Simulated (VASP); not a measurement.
# MgO (P6_3/mmc) in VASP: single point with PBE

Aim: the single point of MgO with PBE.

Program: VASP 6.6.1. These are calculated values, not measurements. Logs are shortened: lines on timing, memory, paths and dates and some standing lists are left out, and cuts for length are marked.

## Step 1: The cell of the first run

The structure is hexagonal, space group P6_3/mmc (No. 194). The conventional cell has a = 3.198 Å, b = 3.198 Å, c = 3.875 Å, α = 90.00°, β = 90.00°, γ = 120.00°. Mg (site symmetry -6m2) has 5 O at 1.85 to 1.94 Å within 2.5 Å. Within 2.5 Å of O (site symmetry -6m2) lie 5 Mg at 1.85 to 1.94 Å.

## Step 2: Single point, PBE

The input, INCAR:

```
  ALGO = Normal
  EDIFF = 1E-6
  ENCUT = 840
  GGA = PE
  GGA_COMPAT = False
  ISIF = 2
  ISMEAR = -1
  LASPH = True
  LCHARG = True
  LELF = True
  LREAL = False
  LVHAR = True
  LWAVE = False
  NBANDS = 24
  NELM = 120
  PREC = Accurate
  SIGMA = 0.08
```

The input, KPOINTS:

```
k-points
0
Gamma
  12 12 7
```

The input, POSCAR:

```
MgO
1.0
    3.1979144443      0.0000000000      0.0000000000
   -1.5989572222      2.7694751478      0.0000000000
    0.0000000000      0.0000000000      3.8750660067
Mg O
2 2
Direct
    0.3333333333      0.6666666667     -0.0619999431
    0.6666666667      0.3333333333      0.4380000569
    0.3333333333      0.6666666667      0.4379999431
    0.6666666667      0.3333333333      0.9379999431
```

Potentials or basis: VASP PAW PBE potentials, release 64 (Mg_sv, O).

On the command line:

```bash
$ cat potpaw_PBE.64/Mg_sv/POTCAR potpaw_PBE.64/O/POTCAR > POTCAR
$ mpirun -np 1 vasp_std > vasp.out
```

OUTCAR:

```text
EDIFF = 1E-6
   ENCUT = 840
   GGA = PE
   ISIF = 2
   ISMEAR = -1
   LASPH = True
   LREAL = False
   NELM = 120
   PREC = Accurate

 ion  position               nearest neighbor table
   1  0.333  0.667  0.938-   4 1.85   4 1.85   4 1.85   3 1.94   3 1.94
   2  0.667  0.333  0.438-   3 1.85   3 1.85   3 1.85   4 1.94   4 1.94
   3  0.333  0.667  0.438-   2 1.85   2 1.85   2 1.85   1 1.94   1 1.94
   4  0.667  0.333  0.938-   1 1.85   1 1.85   1 1.85   2 1.94   2 1.94

  LATTYP: Found a hexagonal cell.
 ALAT       =     3.1979144443
 C/A-ratio  =     1.2117478670

  Lattice vectors:

 A1 = (   3.1979144443,   0.0000000000,   0.0000000000)
 A2 = (  -1.5989572222,   2.7694751478,   0.0000000000)
 A3 = (   0.0000000000,   0.0000000000,   3.8750660067)

Analysis of symmetry for initial positions (statically):
=====================================================================
 Subroutine PRICEL returns:
 Original cell was already a primitive cell.

 Routine SETGRP: Setting up the symmetry group for a
 hexagonal supercell.

 Subroutine GETGRP returns: Found 24 space group operations
 (whereof  6 operations were pure point group operations)
 out of a pool of 24 trial point group operations.

The static configuration has the point symmetry C_3v.
 The point group associated with its full space group is D_6h.

Analysis of symmetry for dynamics (positions and initial velocities):
=====================================================================
 Subroutine PRICEL returns:
 Original cell was already a primitive cell.

 Routine SETGRP: Setting up the symmetry group for a
 hexagonal supercell.

 Subroutine GETGRP returns: Found 24 space group operations
 (whereof  6 operations were pure point group operations)
 out of a pool of 24 trial point group operations.

The dynamic configuration has the point symmetry C_3v.
 The point group associated with its full space group is D_6h.

 Subroutine INISYM returns: Found 24 space group operations
 (whereof  6 operations are pure point group operations),
 and found     1 'primitive' translations

----------------------------------------------------------------------------------------

                                     Primitive cell

  volume of cell :      34.3197

  direct lattice vectors                    reciprocal lattice vectors
     3.197914444  0.000000000  0.000000000     0.312703800  0.180539623  0.000000000
    -1.598957222  2.769475148  0.000000000     0.000000000  0.361079247  0.000000000
     0.000000000  0.000000000  3.875066007     0.000000000  0.000000000  0.258060120

  length of vectors
     3.197914444  3.197914444  3.875066007     0.361079247  0.361079247  0.258060120

  position of ions in fractional coordinates (direct lattice)
     0.333333333  0.666666667  0.938000057
     0.666666667  0.333333333  0.438000057
     0.333333333  0.666666667  0.437999943
     0.666666667  0.333333333  0.937999943

  ion indices of the primitive-cell ions
   primitive index   ion index
                 1           1
                 2           2
                 3           3
                 4           4

----------------------------------------------------------------------------------------

 KPOINTS: k-points

Automatic generation of k-mesh.
 Grid dimensions read from file:
 generate k-points for:   12   12    7

 Generating k-lattice:

  Cartesian coordinates                     Fractional coordinates (reciprocal lattice)
     0.026058650  0.015044969  0.000000000     0.083333333  0.000000000  0.000000000
     0.000000000  0.030089937  0.000000000     0.000000000  0.083333333  0.000000000
     0.000000000  0.000000000  0.036865731     0.000000000  0.000000000  0.142857143

  Length of vectors
     0.030089937  0.030089937  0.036865731

  Shift w.r.t. Gamma in fractional coordinates (k-lattice)
     0.000000000  0.000000000  0.000000000

 Subroutine IBZKPT returns following result:
 ===========================================

 Found     76 irreducible k-points:

 Following reciprocal coordinates:
            Coordinates               Weight
  0.000000  0.000000  0.000000      1.000000
  0.083333  0.000000  0.000000      6.000000
  0.166667  0.000000  0.000000      6.000000
  0.250000  0.000000  0.000000      6.000000
  0.333333  0.000000  0.000000      6.000000
  0.416667  0.000000  0.000000      6.000000
[... 16 lines left out ...]
  0.250000  0.000000  0.142857     12.000000
  0.333333  0.000000  0.142857     12.000000
 [... further k-points ...]
   k-points           NKPTS =     76   k-points in BZ     NKDIM =     76   number of bands    NBANDS=     24
   number of dos      NEDOS =    301   number of ions     NIONS =      4
   total plane-waves  NPLWV =  36000
   dimension x,y,z NGX =    30 NGY =   30 NGZ =   40
   dimension x,y,z NGXF=    60 NGYF=   60 NGZF=   80
   ions per type =               2   2
   NGX,Y,Z   is equivalent  to a cutoff of  15.60, 15.60, 17.16 a.u.
   NGXF,Y,Z  is equivalent  to a cutoff of  31.19, 31.19, 34.32 a.u.
 SYSTEM =  unknown system
   PREC   = accura    normal or accurate (medium, high low for compatibility)
   ISTART =      0    job   : 0-new  1-cont  2-samecut
   ICHARG =      2    charge: 1-file 2-atom 10-const
   ISPIN  =      1    spin polarized calculation?
   LNONCOLLINEAR =      F non collinear calculations
   LSORBIT =      F    spin-orbit coupling
   LASPH  =      T    aspherical Exc in radial PAW
   ENCUT  =  840.0 eV  61.74 Ry    7.86 a.u.   7.56  7.56  9.16*2*pi/ulx,y,z
   NELM   =    120;   NELMIN=  2; NELMDL= -5     # of ELM steps
   EDIFF  = 0.1E-05   stopping-criterion for ELM
   LREAL  =      F    real-space projection
   EDIFFG = 0.1E-04   stopping-criterion for IOM
   NSW    =      0    number of steps for IOM
   IBRION =     -1    ionic relax: 0-MD 1-quasi-New 2-CG
   NFREE  =      0    steps in history (QN), initial steepest desc. (CG)
   ISIF   =      2    stress and relaxation
   ISYM   =      2    0-nonsym 1-usesym 2-fastsym
   POTIM  = 0.5000    time-step for ionic-motion
   TEBEG  =    0.0;   TEEND  =   0.0 temperature during run
   PSTRESS=    0.0 pullay stress
   NELECT =      32.0000    total number of electrons
   NUPDOWN=      -1.0000    fix difference up-down
   EMIN   =  10.00;   EMAX   =-10.00  energy-range for DOS
   EFERMI =   0.00;   METHOD = LEGACY
   ISMEAR =    -1;   SIGMA  =   0.08  broadening in eV -4-tet -1-fermi 0-gaus
   EFERMI_NEDOS =   21; number of points for ismear=-14 and -15
   IALGO  =     38    algorithm
   IMIX   =      4    mixing-type and parameters
     AMIX     =   0.40;   BMIX     =  1.00
     AMIX_MAG =   1.60;   BMIX_MAG =  1.00
  volume/ion in A,a.u.               =       8.58        57.90
  Fermi-wavevector in a.u.,A,eV,Ry     =   1.599351  3.022334 34.802647  2.557922
  Thomas-Fermi vector in A             =   2.696657
   LORBIT       =      0    0 simple, 1 ext, 2 COOP (PROOUT), +10 PAW based schemes
   GGA     = PE    functional components
   LHFCALC =     F    Hartree Fock is set to
   AEXX    =    0.0000 exact exchange contribution
   IVDW    =     0    specifies the selected vdW correction
   LEPSILON=     F    determine dielectric tensor
   LRPA    =     F    only Hartree local field effects (RPA)
 non-spin polarized calculation
  energy-cutoff  :      840.00
  volume of cell :       34.32
 maximum number of plane-waves:      1918
   NGX = 15   NGY = 15   NGZ = 19

 number of electron      31.9999978 magnetization

 Free energy of the ion-electron system (eV)
  ---------------------------------------------------
  ext. energy  EPLUGINS =         0.00000000
  ---------------------------------------------------
  free energy    TOTEN  =       -21.87028986 eV

  energy without entropy =      -21.87028986  energy(sigma->0) =      -21.87028986

 E-fermi :   5.3804     XC(G=0): -11.5681

 val. band max:        3.5997054216   @ k =   0.0000   0.0000   0.0000
 cond. band min:       8.3821002355   @ k =   0.0000   0.0000   0.0000
 fundamental gap:      4.7823948139
 Fermi energy:         5.3803959934

 k-point     1 :       0.0000    0.0000    0.0000
  band No.  band energies     occupation
      1     -67.9272      2.00000
      2     -67.8877      2.00000
      3     -34.7788      2.00000
      4     -34.7072      2.00000
      5     -34.7072      2.00000
      6     -34.6421      2.00000
[... 16 lines left out ...]
     23      20.6334      0.00000
     24      22.1605      0.00000

 k-point     2 :       0.0833    0.0000    0.0000
  band No.  band energies     occupation
      1     -67.9265      2.00000
      2     -67.8882      2.00000
      3     -34.7756      2.00000
      4     -34.7104      2.00000
      5     -34.7090      2.00000
      6     -34.6466      2.00000
[... 16 lines left out ...]
     23      20.3283      0.00000
     24      21.8185      0.00000

 k-point     3 :       0.1667    0.0000    0.0000
  band No.  band energies     occupation
      1     -67.9243      2.00000
      2     -67.8895      2.00000
      3     -34.7664      2.00000
      4     -34.7191      2.00000
      5     -34.7139      2.00000
      6     -34.6586      2.00000
[... 16 lines left out ...]
     23      20.1384      0.00000
     24      21.0407      0.00000

 k-point     4 :       0.2500    0.0000    0.0000
  band No.  band energies     occupation
      1     -67.9209      2.00000
      2     -67.8915      2.00000
      3     -34.7521      2.00000
      4     -34.7311      2.00000
      5     -34.7203      2.00000
      6     -34.6748      2.00000
[... 16 lines left out ...]
     23      20.2028      0.00000
     24      20.3445      0.00000

 k-point     5 :       0.3333    0.0000    0.0000
  band No.  band energies     occupation
      1     -67.9168      2.00000
      2     -67.8940      2.00000
      3     -34.7432      2.00000
      4     -34.7349      2.00000
      5     -34.7264      2.00000
      6     -34.6906      2.00000
[... 451 lines left out ...]
 k-point    22 :       0.1667    0.0000    0.1429
  band No.  band energies     occupation
      1     -67.9225      2.00000
      2     -67.8912      2.00000
      3     -34.7674      2.00000
      4     -34.7103      2.00000
      5     -34.7084      2.00000
      6     -34.6682      2.00000
[... 16 lines left out ...]
     23      20.2547      0.00000
     24      21.1997      0.00000

 k-point    23 :       0.2500    0.0000    0.1429
  band No.  band energies     occupation
      1     -67.9193      2.00000
      2     -67.8930      2.00000
      3     -34.7670      2.00000
      4     -34.7163      2.00000
      5     -34.7090      2.00000
      6     -34.6880      2.00000
[... 16 lines left out ...]
     23      20.4065      0.00000
     24      20.5179      0.00000

 k-point    24 :       0.3333    0.0000    0.1429
  band No.  band energies     occupation
      1     -67.9156      2.00000
      2     -67.8951      2.00000
      3     -34.7702      2.00000
      4     -34.7221      2.00000
      5     -34.7127      2.00000
      6     -34.6972      2.00000
[... 16 lines left out ...]
     23      20.1391      0.00000
     24      20.6426      0.00000

 [... further k-points ...]
[... 5 lines left out ...]
  --------------------------------------------------------------------------------------
  -------------------------------------------------------------------------------------
  Total       13.4001412     13.4001412     13.4139717     -0.0000000      0.0000000     -0.0000000
  in kB      625.5708999    625.5708999    626.2165646     -0.0000000      0.0000000     -0.0000000
  external PRESSURE =     625.7861215 kB  Pullay stress =       0.0000000 kB

 VOLUME and BASIS-vectors are now :
 -----------------------------------------------------------------------------
  energy-cutoff  :      840.00
  volume of cell :       34.32
      direct lattice vectors                 reciprocal lattice vectors
     3.197914444  0.000000000  0.000000000     0.312703800  0.180539623  0.000000000
    -1.598957222  2.769475148  0.000000000     0.000000000  0.361079247  0.000000000
     0.000000000  0.000000000  3.875066007     0.000000000  0.000000000  0.258060120

 POSITION                                       TOTAL-FORCE (eV/Angst)
 -----------------------------------------------------------------------------------
     -0.00000      1.84632      3.63481         0.000000     -0.000000      0.000000
      1.59896      0.92316      1.69728        -0.000000      0.000000      0.000000
     -0.00000      1.84632      1.69728         0.000000     -0.000000     -0.000000
      1.59896      0.92316      3.63481        -0.000000      0.000000      0.000000
 -----------------------------------------------------------------------------------
    total drift:                               -0.000000      0.000000      0.000962

  FREE ENERGIE OF THE ION-ELECTRON SYSTEM (eV)
  ---------------------------------------------------
  free  energy   TOTEN  =       -21.8702898578 eV

  energy  without entropy=      -21.8702898578  energy(sigma->0) =      -21.87028986
```

It took 54 s on 1 thread of AMD EPYC 9R45 (Zen 5), shared host; peak memory 0.21 GiB.

Results:

| Property | Result |
| --- | --- |
| Free energy | -21.8703 eV |
| Pressure | 62.6 GPa |
| Band gap on the k mesh | 4.78 eV |

Caveat: the cell stands under pressure. A k mesh can miss the band edges.
